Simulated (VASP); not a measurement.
# TiAl (P4/mmm) in VASP: a series of runs

TiAl is run at these levels: LDA; tasks: single point, relaxation of cell and atoms.

Program: VASP 6.6.1. These are calculated values, not measurements. Logs are shortened: lines on timing, memory, paths and dates and some standing lists are left out, and cuts for length are marked.

## 1. The cell of the first run

The structure is tetragonal, space group P4/mmm (No. 123). The conventional cell has a = 2.768 Å, b = 2.768 Å, c = 3.993 Å, α = 90.00°, β = 90.00°, γ = 90.00°. Ti (site symmetry 4/mmm) has 4 Ti at 2.77 Å and 8 Al at 2.80 Å within 3.6 Å. Al (site symmetry 4/mmm) has 4 Al at 2.77 Å and 8 Ti at 2.80 Å within 3.6 Å.

## 2. Single point, LDA

INCAR reads:

```
PREC = Accurate ; ENCUT = 520
EDIFF = 1E-6 ; ISMEAR = 0
SIGMA = 0.1 ; LREAL = F
LASPH = T ; NELM = 60
ALGO = Normal ; ISIF = 2
LWAVE = F ; LCHARG = T
LELF = T ; LVHAR = T
NBANDS = 14
```

KPOINTS reads:

```
Automatic mesh
0
Gamma
  12 12 10
```

POSCAR reads:

```
TiAl
1.0
    2.7676558237      0.0000000000      0.0000000000
    0.0000000000      2.7676558237      0.0000000000
    0.0000000000      0.0000000000      3.9933114004
Ti Al
1 1
Direct
    0.5000000000      0.5000000000      0.5000000000
    0.0000000000      0.0000000000      0.0000000000
```

Potentials or basis: VASP PAW LDA potentials, release 64 (Ti_sv, Al).

Started as:

```sh
> cat potpaw_LDA.64/Ti_sv/POTCAR potpaw_LDA.64/Al/POTCAR > POTCAR
> mpirun -np 1 vasp_std > vasp.out
```

OUTCAR:

```text
PREC = Accurate
   ENCUT = 520
   EDIFF = 1E-6
   ISMEAR = 0
   LREAL = F
   LASPH = T
   NELM = 60
   ISIF = 2

 ion  position               nearest neighbor table
   1  0.500  0.500  0.500-   2 2.80   2 2.80   2 2.80   2 2.80   2 2.80   2 2.80   2 2.80   2 2.80

   2  0.000  0.000  0.000-   1 2.80   1 2.80   1 2.80   1 2.80   1 2.80   1 2.80   1 2.80   1 2.80

  LATTYP: Found a simple tetragonal cell.
 ALAT       =     2.7676558237
 C/A-ratio  =     1.4428497092

  Lattice vectors:

 A1 = (   2.7676558237,   0.0000000000,   0.0000000000)
 A2 = (   0.0000000000,   2.7676558237,   0.0000000000)
 A3 = (   0.0000000000,   0.0000000000,   3.9933114004)

Analysis of symmetry for initial positions (statically):
=====================================================================
 Subroutine PRICEL returns:
 Original cell was already a primitive cell.

 Routine SETGRP: Setting up the symmetry group for a
 simple tetragonal supercell.

 Subroutine GETGRP returns: Found 16 space group operations
 (whereof 16 operations were pure point group operations)
 out of a pool of 16 trial point group operations.

The static configuration has the point symmetry D_4h.

Analysis of symmetry for dynamics (positions and initial velocities):
=====================================================================
 Subroutine PRICEL returns:
 Original cell was already a primitive cell.

 Routine SETGRP: Setting up the symmetry group for a
 simple tetragonal supercell.

 Subroutine GETGRP returns: Found 16 space group operations
 (whereof 16 operations were pure point group operations)
 out of a pool of 16 trial point group operations.

The dynamic configuration has the point symmetry D_4h.

 Subroutine INISYM returns: Found 16 space group operations
 (whereof 16 operations are pure point group operations),
 and found     1 'primitive' translations

----------------------------------------------------------------------------------------

                                     Primitive cell

  volume of cell :      30.5884

  direct lattice vectors                    reciprocal lattice vectors
     2.767655824  0.000000000  0.000000000     0.361316603  0.000000000  0.000000000
     0.000000000  2.767655824  0.000000000     0.000000000  0.361316603  0.000000000
     0.000000000  0.000000000  3.993311400     0.000000000  0.000000000  0.250418738

  length of vectors
     2.767655824  2.767655824  3.993311400     0.361316603  0.361316603  0.250418738

  position of ions in fractional coordinates (direct lattice)
     0.500000000  0.500000000  0.500000000
     0.000000000  0.000000000  0.000000000

  ion indices of the primitive-cell ions
   primitive index   ion index
                 1           1
                 2           2

----------------------------------------------------------------------------------------

 KPOINTS: Automatic mesh

Automatic generation of k-mesh.
 Grid dimensions read from file:
 generate k-points for:   12   12   10

 Generating k-lattice:

  Cartesian coordinates                     Fractional coordinates (reciprocal lattice)
     0.030109717  0.000000000  0.000000000     0.083333333  0.000000000  0.000000000
     0.000000000  0.030109717  0.000000000     0.000000000  0.083333333  0.000000000
     0.000000000  0.000000000  0.025041874     0.000000000  0.000000000  0.100000000

  Length of vectors
     0.030109717  0.030109717  0.025041874

  Shift w.r.t. Gamma in fractional coordinates (k-lattice)
     0.000000000  0.000000000  0.000000000

 Subroutine IBZKPT returns following result:
 ===========================================

 Found    168 irreducible k-points:

 Following reciprocal coordinates:
            Coordinates               Weight
  0.000000  0.000000  0.000000      1.000000
  0.083333  0.000000  0.000000      4.000000
  0.166667  0.000000  0.000000      4.000000
  0.250000  0.000000  0.000000      4.000000
  0.333333  0.000000  0.000000      4.000000
  0.416667  0.000000  0.000000      4.000000
[... 16 lines left out ...]
  0.333333  0.333333  0.000000      4.000000
  0.416667  0.333333  0.000000      8.000000
 [... further k-points ...]
   k-points           NKPTS =    168   k-points in BZ     NKDIM =    168   number of bands    NBANDS=     14
   number of dos      NEDOS =    301   number of ions     NIONS =      2
   total plane-waves  NPLWV =  17280
   dimension x,y,z NGX =    24 NGY =   24 NGZ =   30
   dimension x,y,z NGXF=    48 NGYF=   48 NGZF=   60
   ions per type =               1   1
   NGX,Y,Z   is equivalent  to a cutoff of  14.42, 14.42, 12.49 a.u.
   NGXF,Y,Z  is equivalent  to a cutoff of  28.83, 28.83, 24.98 a.u.
 SYSTEM =  unknown system
   PREC   = accura    normal or accurate (medium, high low for compatibility)
   ISTART =      0    job   : 0-new  1-cont  2-samecut
   ICHARG =      2    charge: 1-file 2-atom 10-const
   ISPIN  =      1    spin polarized calculation?
   LNONCOLLINEAR =      F non collinear calculations
[... 29 lines left out ...]
   GGA     = CA    functional components
   LHFCALC =     F    Hartree Fock is set to
   AEXX    =    0.0000 exact exchange contribution
   IVDW    =     0    specifies the selected vdW correction
   LEPSILON=     F    determine dielectric tensor
   LRPA    =     F    only Hartree local field effects (RPA)
 non-spin polarized calculation
 Gauss-broadening in eV      SIGMA  =   0.10
  energy-cutoff  :      520.00
  volume of cell :       30.59
 maximum number of plane-waves:       850
 NGX is ok and might be reduce to    24

 number of electron      14.9999998 magnetization

 Free energy of the ion-electron system (eV)
  ---------------------------------------------------
  ext. energy  EPLUGINS =         0.00000000
  ---------------------------------------------------
  free energy    TOTEN  =       -13.59213863 eV

  energy without entropy =      -13.58407994  energy(sigma->0) =      -13.58810928

 E-fermi :   8.6866     XC(G=0): -11.5219

 val. band max:        8.6696990398   @ k =   0.3333   0.0833   0.5000
 cond. band min:       8.7029164822   @ k =   0.3333   0.2500   0.1000
 fundamental gap:      0.0332174423
 Fermi energy:         8.6865811821

 k-point     1 :       0.0000    0.0000    0.0000
  band No.  band energies     occupation
      1     -47.1100      2.00000
      2     -23.8942      2.00000
      3     -23.4010      2.00000
      4     -23.4010      2.00000
      5      -0.5337      2.00000
      6       6.7209      2.00000
      7       7.7758      2.00000
      8       8.4701      1.99780
      9      10.9802      0.00000
     10      10.9802      0.00000
     11      12.1713      0.00000
     12      15.2999      0.00000
     13      17.4807      0.00000
     14      17.4807      0.00000

 k-point     2 :       0.0833    0.0000    0.0000
  band No.  band energies     occupation
      1     -47.1048      2.00000
      2     -23.8893      2.00000
      3     -23.4419      2.00000
      4     -23.3974      2.00000
      5      -0.3908      2.00000
      6       6.8390      2.00000
      7       7.8356      2.00000
      8       8.3213      2.00000
      9      11.0054      0.00000
     10      11.1529      0.00000
     11      12.0254      0.00000
     12      15.2771      0.00000
     13      15.7733      0.00000
     14      17.6642      0.00000

 k-point     3 :       0.1667    0.0000    0.0000
  band No.  band energies     occupation
      1     -47.0907      2.00000
      2     -23.8758      2.00000
      3     -23.5529      2.00000
      4     -23.3878      2.00000
      5       0.0318      2.00000
      6       7.1489      2.00000
      7       7.9470      2.00000
      8       7.9684      2.00000
      9      11.0750      0.00000
     10      11.5986      0.00000
     11      11.6607      0.00000
     12      13.8496      0.00000
     13      15.2989      0.00000
     14      18.1661      0.00000
[... 324 lines left out ...]
 k-point    23 :       0.3333    0.3333    0.0000
  band No.  band energies     occupation
      1     -46.9956      2.00000
      2     -23.7965      2.00000
      3     -23.7865      2.00000
      4     -23.7821      2.00000
      5       3.5401      2.00000
      6       7.1502      2.00000
      7       7.9248      2.00000
      8       8.6100      1.72098
      9       8.9832      0.00003
     10      10.2212      0.00000
     11      12.4192      0.00000
     12      14.6101      0.00000
     13      15.5470      0.00000
     14      16.5881      0.00000

 k-point    24 :       0.4167    0.3333    0.0000
  band No.  band energies     occupation
      1     -46.9817      2.00000
      2     -23.8908      2.00000
      3     -23.7745      2.00000
      4     -23.7736      2.00000
      5       4.4360      2.00000
      6       6.6336      2.00000
      7       7.9631      2.00000
      8       8.5787      1.87283
      9       8.8789      0.00653
     10       9.9916      0.00000
     11      12.7068      0.00000
     12      14.9496      0.00000
     13      15.7231      0.00000
     14      16.4816      0.00000

 [... further k-points ...]

------------------------ aborting loop because EDIFF is reached ----------------------------------------

  FORCE on cell =-STRESS in cart. coord.  units (eV):
  Direction    XX          YY          ZZ          XY          YZ          ZX
  --------------------------------------------------------------------------------------
  -------------------------------------------------------------------------------------
  Total        0.0318087      0.0318087      0.0372121      0.0000000      0.0000000      0.0000000
  in kB        1.6660937      1.6660937      1.9491172      0.0000000      0.0000000      0.0000000
  external PRESSURE =       1.7604348 kB  Pullay stress =       0.0000000 kB

 VOLUME and BASIS-vectors are now :
 -----------------------------------------------------------------------------
  energy-cutoff  :      520.00
  volume of cell :       30.59
      direct lattice vectors                 reciprocal lattice vectors
     2.767655824  0.000000000  0.000000000     0.361316603  0.000000000  0.000000000
     0.000000000  2.767655824  0.000000000     0.000000000  0.361316603  0.000000000
     0.000000000  0.000000000  3.993311400     0.000000000  0.000000000  0.250418738

 POSITION                                       TOTAL-FORCE (eV/Angst)
 -----------------------------------------------------------------------------------
      1.38383      1.38383      1.99666         0.000000      0.000000      0.000000
      0.00000      0.00000      0.00000         0.000000      0.000000      0.000000
 -----------------------------------------------------------------------------------
    total drift:                                0.000000      0.000000     -0.000000

  FREE ENERGIE OF THE ION-ELECTRON SYSTEM (eV)
  ---------------------------------------------------
  free  energy   TOTEN  =       -13.5921386251 eV

  energy  without entropy=      -13.5840799367  energy(sigma->0) =      -13.58810928
```

Wall time 21 s (1 thread of Intel Xeon 6975P-C (Granite Rapids), shared host); peak memory 0.19 GiB.

Results:

| Item | Value |
| --- | --- |
| Free energy | -13.5921 eV |
| Pressure | 0.2 GPa |
| Band gap on the k mesh | zero (an odd number of electrons rules out a gap without spin polarisation) |

## 3. Single point, LDA

This run uses another cell than the first one, of 15.33 Å³/atom.

INCAR reads:

```
SYSTEM = TiAl
PREC = Accurate ; ENCUT = 520
EDIFF = 1E-6 ; ISMEAR = -1
SIGMA = 0.15 ; LREAL = .FALSE.
LASPH = .TRUE. ; NELM = 100
ALGO = Fast ; ISIF = 2
LWAVE = .FALSE. ; LCHARG = .FALSE.
GGA = CA ; NBANDS = 14
```

KPOINTS reads:

```
Automatic mesh
0
G
  12 12 10
  0 0 0
```

POSCAR reads:

```
TiAl
1.0
    2.7690183874      0.0000000000      0.0000000000
    0.0000000000      2.7690183874      0.0000000000
    0.0000000000      0.0000000000      3.9977094330
Ti Al
1 1
Direct
    0.5000000000      0.5000000000      0.5000000000
    0.0000000000      0.0000000000      0.0000000000
```

Potentials or basis: VASP PAW LDA potentials, release 64 (Ti_sv, Al).

Started as:

```sh
> cat potpaw_LDA.64/Ti_sv/POTCAR potpaw_LDA.64/Al/POTCAR > POTCAR
> mpirun -np 1 vasp_std > vasp.out
```

Run time: 40 s. Hardware: 1 thread of Intel Xeon 6975P-C (Granite Rapids), shared host; peak memory 0.18 GiB.

It converged, with:

- Free energy: -13.6512 eV
- Pressure: 0.2 GPa
- Band gap on the k mesh: zero (an odd number of electrons rules out a gap without spin polarisation)

Levels at points of the mesh, in eV from the Fermi level:
| k point | band 5 | band 6 | band 7 | band 8 | band 9 | band 10 | band 11 | band 12 |
| --- | --- | --- | --- | --- | --- | --- | --- | --- |
| (0.00, 0.00, 0.00) | -9.25 | -2.00 | -0.95 | -0.27 | 2.26 | 2.26 | 3.44 | 6.56 |
| (0.50, 0.00, 0.00) | -4.66 | -4.55 | -1.84 | -0.32 | 1.74 | 2.65 | 4.71 | 5.32 |
| (0.50, 0.50, 0.00) | -3.39 | -0.48 | -0.39 | -0.39 | -0.30 | -0.30 | 4.52 | 5.35 |
| (0.00, 0.00, 0.50) | -7.70 | -5.35 | -0.77 | 0.60 | 1.88 | 1.88 | 3.45 | 8.08 |
| (0.50, 0.00, 0.50) | -5.07 | -2.97 | -1.23 | -1.03 | 1.40 | 1.79 | 2.41 | 4.06 |
| (0.50, 0.50, 0.50) | -2.74 | -2.40 | -2.40 | 2.02 | 2.22 | 2.80 | 4.46 | 4.46 |

## 4. Relaxation of cell and atoms, LDA

INCAR reads:

```
SYSTEM = TiAl
ALGO = Fast
EDIFF = 1E-6
EDIFFG = -0.001
ENCUT = 600
GGA = CA
IBRION = 2
ISIF = 3
ISMEAR = -1
LASPH = .True.
LCHARG = .False.
LREAL = .False.
LWAVE = .False.
NELM = 100
NSW = 80
PREC = Accurate
SIGMA = 0.15
```

KPOINTS reads:

```
k-points
0
Gamma
  12 12 10
  0 0 0
```

POSCAR reads:

```
TiAl
1.0
    2.7676558237      0.0000000000      0.0000000000
    0.0000000000      2.7676558237      0.0000000000
    0.0000000000      0.0000000000      3.9933114004
Ti Al
1 1
Direct
    0.5000000000      0.5000000000      0.5000000000
    0.0000000000      0.0000000000      0.0000000000
```

Started as:

```sh
> cat potpaw_LDA.64/Ti_sv/POTCAR potpaw_LDA.64/Al/POTCAR > POTCAR
> mpirun -np 1 vasp_std > vasp.out
```

Run time: 3.3 min. Hardware: 1 thread of Intel Xeon 6975P-C (Granite Rapids), shared host; peak memory 0.21 GiB.

Results (log left out):

| Quantity | Value |
| --- | --- |
| Free energy | -13.6511 eV |
| Relaxed volume | 15.34 Å³/atom |
| Relaxed cell | a = 2.769 Å, b = 2.769 Å, c = 4.001 Å, α = 90.00°, β = 90.00°, γ = 90.00° |
| Space group after relaxing (to 0.1 Å) | P4/mmm (No. 123) |
| Energy gained by relaxing | 0.1 meV/atom |
| Ionic steps | 21 |
| Pressure after relaxing | 0.0 GPa |
| Band gap on the k mesh | zero (an odd number of electrons rules out a gap without spin polarisation) |

Step by step:
```tsv
step	energy change (eV)	largest force (eV/Å)	pressure (GPa)	volume (Å³)
1	0.0000	0.0000	0.33	30.59
2	-0.0001	0.0000	-0.06	30.73
3	-0.0001	0.0000	-0.11	30.71
4	-0.0001	0.0000	0.00	30.68
5	-0.0001	0.0000	0.03	30.68
6	-0.0001	0.0000	0.03	30.70
7	-0.0001	0.0000	-0.01	30.70
8	-0.0001	0.0000	-0.03	30.70
9	-0.0002	0.0000	-0.02	30.69
10	-0.0001	0.0000	-0.12	30.66
11	0.0000	0.0000	0.43	30.59
12	-0.0001	0.0000	0.17	30.65
13	-0.0001	0.0000	0.19	30.65
14	-0.0001	0.0000	0.16	30.66
15	-0.0001	0.0000	0.14	30.66
16	-0.0002	0.0000	0.10	30.68
17	-0.0001	0.0000	-0.05	30.72
18	-0.0002	0.0000	-0.09	30.71
19	-0.0002	0.0000	-0.05	30.69
20	-0.0002	0.0000	-0.02	30.69
21	-0.0002	0.0000	0.00	30.68
```

Final structure:
```
Ti Al
1.0
     2.76925    0.00000    0.00000
     0.00000    2.76925    0.00000
     0.00000    0.00000    4.00128
Ti Al
1 1
Direct
  0.50000 0.50000 0.50000
  0.00000 0.00000 0.00000
```

Levels at points of the mesh, in eV from the Fermi level:
| k point | band 5 | band 6 | band 7 | band 8 | band 9 | band 10 | band 11 |
| --- | --- | --- | --- | --- | --- | --- | --- |
| (0.00, 0.00, 0.00) | -9.25 | -2.00 | -0.95 | -0.28 | 2.26 | 2.26 | 3.44 |
| (0.50, 0.00, 0.00) | -4.66 | -4.55 | -1.85 | -0.32 | 1.74 | 2.65 | 4.63 |
| (0.50, 0.50, 0.00) | -3.38 | -0.47 | -0.39 | -0.39 | -0.30 | -0.30 | 4.52 |
| (0.00, 0.00, 0.50) | -7.70 | -5.35 | -0.77 | 0.59 | 1.89 | 1.89 | 3.45 |
| (0.50, 0.00, 0.50) | -5.07 | -2.97 | -1.23 | -1.03 | 1.39 | 1.79 | 2.41 |
| (0.50, 0.50, 0.50) | -2.73 | -2.39 | -2.39 | 2.02 | 2.22 | 2.80 | 4.46 |

## 5. Relaxation of cell and atoms, LDA

This run uses another cell than the first one, of 16.06 Å³/atom.

INCAR reads:

```
SYSTEM = TiAl
  PREC = Accurate
  ENCUT = 600
  EDIFF = 1E-6
  ISMEAR = 0
  SIGMA = 0.1
  LREAL = .FALSE.
  LASPH = .TRUE.
  NELM = 60
  ALGO = Normal
  ISIF = 3
  LWAVE = .FALSE.
  LCHARG = .FALSE.
  GGA = CA
  IBRION = 2
  NSW = 100
  EDIFFG = -0.002
```

KPOINTS reads:

```
regular mesh
0
G
  12 12 10
  0 0 0
```

POSCAR reads:

```
TiAl
1.0
    2.8107518100      0.0000000000      0.0000000000
    0.0000000000      2.8107518100      0.0000000000
    0.0000000000      0.0000000000      4.0664219200
Ti Al
1 1
Direct
    0.5000000000      0.5000000000      0.5000000000
    0.0000000000      0.0000000000      0.0000000000
```

Started as:

```sh
> cat potpaw_LDA.64/Ti_sv/POTCAR potpaw_LDA.64/Al/POTCAR > POTCAR
> mpirun -np 1 vasp_std > vasp.out
```

Run time: 1.7 min. Hardware: 1 thread of Intel Xeon 6975P-C (Granite Rapids), shared host; peak memory 0.21 GiB.

The run converged. Its results:

- Free energy: -13.5924 eV
- Relaxed volume: 15.31 Å³/atom
- Relaxed cell: a = 2.768 Å, b = 2.768 Å, c = 3.996 Å, α = 90.00°, β = 90.00°, γ = 90.00°
- Space group after relaxing (to 0.1 Å): P4/mmm (No. 123)
- Energy gained by relaxing: 13.5 meV/atom
- Ionic steps: 13
- Pressure after relaxing: 0.0 GPa
- Band gap on the k mesh: zero (an odd number of electrons rules out a gap without spin polarisation)

Step by step:
```tsv
step	energy change (eV)	largest force (eV/Å)	pressure (GPa)	volume (Å³)
1	0.0000	0.0000	-5.55	32.13
2	-0.0128	0.0000	4.57	29.61
3	-0.0270	0.0000	-0.02	30.63
4	-0.0270	0.0000	0.09	30.60
5	-0.0270	0.0000	-0.05	30.64
6	-0.0270	0.0000	-0.06	30.63
7	-0.0270	0.0000	-0.06	30.63
8	-0.0270	0.0000	-0.01	30.62
9	-0.0270	0.0000	0.03	30.62
10	-0.0270	0.0000	0.03	30.63
11	-0.0270	0.0000	-0.01	30.63
12	-0.0270	0.0000	0.00	30.63
13	-0.0270	0.0000	0.00	30.62
```

Final structure:
```xyz
2
Lattice="2.7683 0.0000 0.0000 0.0000 2.7683 0.0000 0.0000 0.0000 3.9961" Properties=species:S:1:pos:R:3 pbc="T T T"
Ti    1.3841    1.3841    1.9981
Al    0.0000    0.0000    0.0000
```

Levels at points of the mesh, in eV from the Fermi level:
```csv
k point,band 4,band 5,band 6,band 7,band 8,band 9,band 10,band 11
"(0.00, 0.00, 0.00)",-32.09,-9.22,-1.96,-0.91,-0.22,2.29,2.29,3.48
"(0.50, 0.00, 0.00)",-32.04,-4.63,-4.51,-1.81,-0.28,1.79,2.69,4.68
"(0.50, 0.50, 0.00)",-32.44,-3.34,-0.45,-0.35,-0.35,-0.27,-0.27,4.57
"(0.00, 0.00, 0.50)",-32.09,-7.66,-5.31,-0.73,0.63,1.92,1.92,3.50
"(0.50, 0.00, 0.50)",-32.04,-5.04,-2.94,-1.19,-0.99,1.43,1.84,2.44
"(0.50, 0.50, 0.50)",-32.46,-2.70,-2.36,-2.36,2.07,2.25,2.84,4.51
```

## 6. Summary

```csv
task,cell,cutoff (eV),smearing,gap on the mesh (eV),pressure (GPa),relaxed volume (Å³/atom)
single point,"a = 2.768, b = 2.768, c = 3.993 Å, 2 atoms",520,gaussian 0.1 eV,none,0.2,-
single point,"a = 2.769, b = 2.769, c = 3.998 Å, 2 atoms",520,fermi-dirac 0.15 eV,none,0.2,-
relaxation of cell and atoms,"relaxed from a = 2.768, b = 2.768, c = 3.993 Å, 2 atoms",600,fermi-dirac 0.15 eV,none,0.0,15.34
relaxation of cell and atoms,"relaxed from a = 2.811, b = 2.811, c = 4.066 Å, 2 atoms",600,gaussian 0.1 eV,none,0.0,15.31
```

Alike in all rows: level LDA; potentials or basis VASP PAW LDA potentials, release 64 (Ti_sv, Al); no spin polarisation; k mesh 12 × 12 × 10.

Total energies depend on the potentials used, so only differences within one code and one set of settings carry meaning.

The gap in the log of VASP goes by the Fermi energy; the results here count the filled bands.